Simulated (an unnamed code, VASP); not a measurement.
Two plane-wave programs on HF

```xyz
2
Lattice="5.0394 0.0000 0.0000 0.0000 5.0394 0.0000 0.0000 0.0000 23.3451" Properties=species:S:1:pos:R:3 pbc="T T T"
F     0.6730    0.6702   15.8828
H     1.2131    1.2118   15.3147
```

Alike in both runs: task single point; functional PBE; dispersion D3(BJ); k mesh 4 × 4 × 1; occupations gaussian, width 0.1 eV; no spin polarisation.

|  | VASP | unnamed code |
| --- | --- | --- |
| version | VASP 6.6.1 | unnamed code |
| potentials or method | VASP PAW PBE potentials, release 64 (F_h, H_h) | scalar-relativistic, plane waves, PAW |
| plane-wave cutoff (eV) | 1010 | 420 |
| valence electrons in the cell | 8 | 8 |

```csv
,VASP,unnamed code,unnamed code less VASP
gap on the k mesh at the Fermi level (eV),7.66,7.65,-0.003
rms of the force components (eV/Å),0.624,0.613,-0.0115
```

Atom by atom the forces differ by 0.011 eV/Å (rms over components).

Time and hardware:

- unnamed code: 0.81 s of wall time on 8 threads of an Arm Neoverse V2, started by `dft run input.yaml --threads 8 --pin off --max-ram 20480MiB --backend cpu --events-out ev --progress --plain --runs-dir out`.

Each run was timed once on a shared host, so it is rough. A run may also have computed things that aren't shown. The unnamed code was a development build. These times show the scale of the cost.
